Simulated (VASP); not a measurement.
ZrGa3, 4 atoms in the cell. Symmetry: I4/mmm, No. 139, tetragonal system. Conventional cell: a = 4.023 Å, b = 4.023 Å, c = 8.844 Å, α = 90.00°, β = 90.00°, γ = 90.00°. Zr (site symmetry 4/mmm) has 12 Ga at 2.84 to 2.99 Å within 3.7 Å. Ga (site symmetry 4/mmm) has 4 Zr at 2.84 Å and 8 Ga at 2.99 Å within 3.7 Å. Ga (site symmetry -4m2) has 8 Ga at 2.84 to 2.99 Å and 4 Zr at 2.99 Å within 3.7 Å. 

```yaml
Program: VASP 6.6.1
Task: electric field gradients
Functional: LDA
Potentials_or_basis: VASP PAW LDA potentials, release 64 (Zr_sv, Ga_d)
Cutoff: 520 eV
k_mesh: 12 × 12 × 12
Occupations: fermi-dirac, width 0.03 eV
Spin: no spin polarisation
Dipole_correction: no
Further_INCAR_settings: ALGO = Normal; EDIFF = 1e-08; NBANDS = 34
```

Potentials or basis: VASP PAW LDA potentials, release 64 (Zr_sv, Ga_d).

Run with:

```console
$ cat potpaw_LDA.64/Zr_sv/POTCAR potpaw_LDA.64/Ga_d/POTCAR > POTCAR
$ mpirun -np 1 vasp_std > vasp.out
```

Hardware: 1 thread of Intel(R) Xeon(R) Platinum 8259CL CPU @ 2.50GHz (Skylake/Cascade Lake) (shared host).

Q: How long does it take, and how much memory?

A: It took 11 min on 1 thread of Intel(R) Xeon(R) Platinum 8259CL CPU @ 2.50GHz (Skylake/Cascade Lake) (shared host), peak memory 0.45 GiB. Counts: scf iterations 16, k points 163.
